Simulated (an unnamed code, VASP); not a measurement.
**Ir3C in VASP and in the unnamed code**

The input INCAR:

```
SYSTEM = Ir3C
PREC = Accurate ; ENCUT = 520
EDIFF = 1E-7 ; ISMEAR = 0
SIGMA = 0.1 ; LREAL = .FALSE.
LASPH = .TRUE. ; NELM = 150
ALGO = Normal ; ISIF = 2
LWAVE = .FALSE. ; LCHARG = .FALSE.
ISPIN = 2 ; MAGMOM = 0 0 0 2
LORBIT = 11 ; LMAXMIX = 4
LDIPOL = .TRUE. ; IDIPOL = 3
DIPOL = 0.5 0.5 0.332 ; NBANDS = 28
```

KPOINTS

```
Automatic mesh
0
G
  10 10 1
  0 0 0
```

File POSCAR:

```
Ir3C
1.0
    2.6946510889      0.0000000000      0.0000000000
    0.0000000000      2.6946510889      0.0000000000
    0.0000000000      0.0000000000     20.6339620658
Ir C
3 1
Direct
    0.5000000000      0.5000000000      0.1938551591
    0.0000000000      0.0000000000      0.2819107364
    0.5000000000      0.5000000000      0.3699707328
    0.8333333333      0.5000000000      0.4828913630
```

Input for the unnamed code:

```yaml
crystal:
  lattice:
    - [2.6946510889, 0.0, 0.0]
    - [0.0, 2.6946510889, 0.0]
    - [0.0, 0.0, 20.6339620658]
  atoms:
    - { symbol: Ir, position: [0.5, 0.5, 0.1938551591] }
    - { symbol: Ir, position: [0.0, 0.0, 0.2819107364] }
    - { symbol: Ir, position: [0.5, 0.5, 0.3699707328] }
    - { symbol: C, position: [0.8333333333, 0.5, 0.482891363], spin: 2.0 }
basis:
  ecutwfc: 420
kpoints:
  mp_grid: { grid: [10, 10, 1] }
hamiltonian:
  xc: lda
  pseudopotentials: { kind: paw, paw: { folder: soft_1 } }
scf:
  occupations: { method: gaussian, width: 0.1 }
output:
  forces: true
  eigenvalues: true
  populations: true
magnetization:
  spin_polarized: true
efield:
  axis: 3
  dipole_correction: true
  ramp_width: 0.04
```

Alike in both runs: task single point; functional LDA; k mesh 10 × 10 × 1; occupations gaussian, width 0.1 eV; collinear spin.

|  | VASP | unnamed code |
| --- | --- | --- |
| version | VASP 6.6.1 | unnamed code |
| potentials or method | VASP PAW LDA potentials, release 64 (Ir, C) | scalar-relativistic, plane waves, PAW |
| plane-wave cutoff (eV) | 520 | 420 |
| valence electrons in the cell | 31 | 55 |

```tsv
	VASP	unnamed code	unnamed code less VASP
gap on the k mesh at the Fermi level (eV)	none	none	-
rms of the force components (eV/Å)	1.256	1.229	-0.0264
net moment per atom (μB)	0.00	0.00	0.000
```

The unnamed code warns that its potentials were made for another functional, while VASP's fit it. LDA's correlation is that of Perdew and Zunger in VASP and of Perdew and Wang (1992) in the unnamed code. Atom by atom the forces differ by 0.058 eV/Å (rms over components). A gap of «none» marks a metal or a gap that the smearing closes. VASP's potentials hold 31 valence electrons a cell and the unnamed code's 55, so a difference there can come from the potentials and not from the codes. The unnamed code's warnings: seeded moment not kept.

Neither program's run includes spin-orbit coupling.

Cost of the runs:

- unnamed code: 61 s of wall time on 1 thread of an Arm Neoverse V1, started by `dft run input.yaml --threads 1 --pin off --max-ram 3072MiB --backend cpu --events-out ev --progress --plain --runs-dir out`.

Each run was timed once on a host shared with other jobs, which can slow it. A time includes anything else that the run computed. The unnamed code was a development build. These times show the scale of the cost.
